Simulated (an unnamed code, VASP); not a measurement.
Two plane-wave programs on BP

```
B P
1.0
     0.01134    2.26900    2.26900
     2.26900    0.01134    2.26900
     2.28035    2.28035    0.00000
B P
1 1
Direct
  0.00000 0.00000 0.00000
  0.75000 0.75000 0.75000
```

Change from the starting cell: xy shear strain of +1 %, PAW files.

Alike in both runs: task electric field gradients; functional PBE; k mesh 15 × 15 × 15; occupations fermi-dirac, width 0.05 eV; no spin polarisation.

|  | VASP | unnamed code |
| --- | --- | --- |
| version | VASP 6.6.1 | unnamed code |
| potentials or method | VASP PAW PBE potentials, release 64 (B, P) | PAW with the unnamed code's default frozen-core files, scalar-relativistic |
| plane-wave cutoff (eV) | 420 | 420 |
| valence electrons in the cell | 8 | 8 |

The unnamed code gave:

```
rms of the force components (eV/Å)                   : 0.043
size of Vzz on the site where it differs most (V/Å²) : 2.4
```

Q: What did VASP give for the same quantities?

A: rms of the force components (eV/Å): 0.042; size of Vzz on the site where it differs most (V/Å²): 2.5.

Atom by atom the forces differ by 0.000 eV/Å (rms over components).
